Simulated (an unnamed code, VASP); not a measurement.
# One calculation of Ag, two programs

```
Ag
1.0
     0.00000    2.01245    2.04310
     2.01245    0.00000    2.04310
     2.01245    2.01245    0.00000
Ag
1
Direct
  0.00000 0.00000 0.00000
```

Change from the starting cell: strain -0.015 along x and y, +0.000 along z, atoms carried along.

Alike in both runs: task single point; functional r2SCAN; k mesh 20 × 20 × 20; occupations gaussian, width 0.15 eV; no spin polarisation.

|  | VASP | unnamed code |
| --- | --- | --- |
| version | VASP 6.6.1 | unnamed code |
| potentials or method | VASP PAW PBE potentials, release 64 (Ag) | scalar-relativistic, plane waves, PAW |
| plane-wave cutoff (eV) | 520 | 500 |
| valence electrons in the cell | 11 | 19 |

```tsv
	VASP	unnamed code	unnamed code less VASP
gap on the k mesh at the Fermi level (eV)	none	none	-
pressure (GPa)	5.3	5.1	-0.22
traceless stress, the component that is largest in VASP (GPa)	-0.46	-0.46	+0.008
```

VASP's potentials were made for PBE, not for r2SCAN. A gap of «none» marks a metal or a gap that the smearing closes. VASP's potentials hold 11 valence electrons a cell and the unnamed code's 19, so a difference there can come from the potentials and not from the codes.

Cost of the runs:

|  | VASP | unnamed code |
| --- | --- | --- |
| wall time | not given | 11 s |
| run on | 1 core | 1 thread |
| processor | Intel Xeon 6975P-C (Granite Rapids) | Intel Xeon Platinum 8488C (Sapphire Rapids) |
| launch command | `mpirun -np 1 vasp_std > vasp.out` | `dft run input.yaml --threads 1 --pin off --max-ram 2560MiB --backend cpu --events-out ev --progress --plain --runs-dir out` |

Each run was timed once on a shared host, so it is rough. A run may also have computed things that aren't shown. The unnamed code was a development build.
